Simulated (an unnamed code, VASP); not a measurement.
## One calculation of GaOs4, two programs

```
Ga Os
1.0
     2.20583   -5.96189    0.00000
     2.20583    5.96189    0.00000
     0.00000    0.00000    2.77082
Ga Os
1 4
Direct
  0.50000 0.50000 0.50000
  0.11534 0.88466 0.50000
  0.69013 0.30987 0.00000
  0.88466 0.11534 0.50000
  0.30987 0.69013 0.00000
```

Change from the starting cell: the structure that the rattled cell fell into.

Alike in both runs: functional PBE; k mesh 8 × 8 × 12; occupations gaussian, width 0.1 eV; no spin polarisation.

The unnamed code relaxed the structure, and its values are those at the end. VASP's run is a single point on that final structure, the one shown.

|  | VASP | unnamed code |
| --- | --- | --- |
| version | VASP 6.6.1 | unnamed code |
| potentials or method | VASP PAW PBE potentials, release 64 (Ga_d, Os) | scalar-relativistic, plane waves, PAW |
| plane-wave cutoff (eV) | 520 | 420 |
| valence electrons in the cell | 45 | 77 |

VASP gave:

| Item | Value |
| --- | --- |
| gap on the k mesh at the Fermi level (eV) | none |
| pressure (GPa) | 0.1 |
| rms of the force components (eV/Å) | 0.006 |

Problem. Which values does the unnamed code return?

Solution. gap on the k mesh at the Fermi level (eV): none; pressure (GPa): 0.0; rms of the force components (eV/Å): 0.000.

A gap of «none» marks a metal or a gap that the smearing closes. VASP's potentials hold 45 valence electrons a cell and the unnamed code's 77, so a difference there can come from the potentials and not from the codes.

Spin-orbit coupling is off throughout.

Time and hardware:

- unnamed code: 141 s of wall time on 1 thread of an Intel Xeon at 2.7 GHz, started by `dft run input.yaml --threads 1 --pin off --max-ram 2560MiB --backend cpu --events-out ev --progress --plain --runs-dir out`.

Each time is that of a single run on a host shared with other jobs, which can slow it. The unnamed code's time covers its whole relaxation, of 6 steps. The unnamed code was a development build. These times show the scale of the cost.
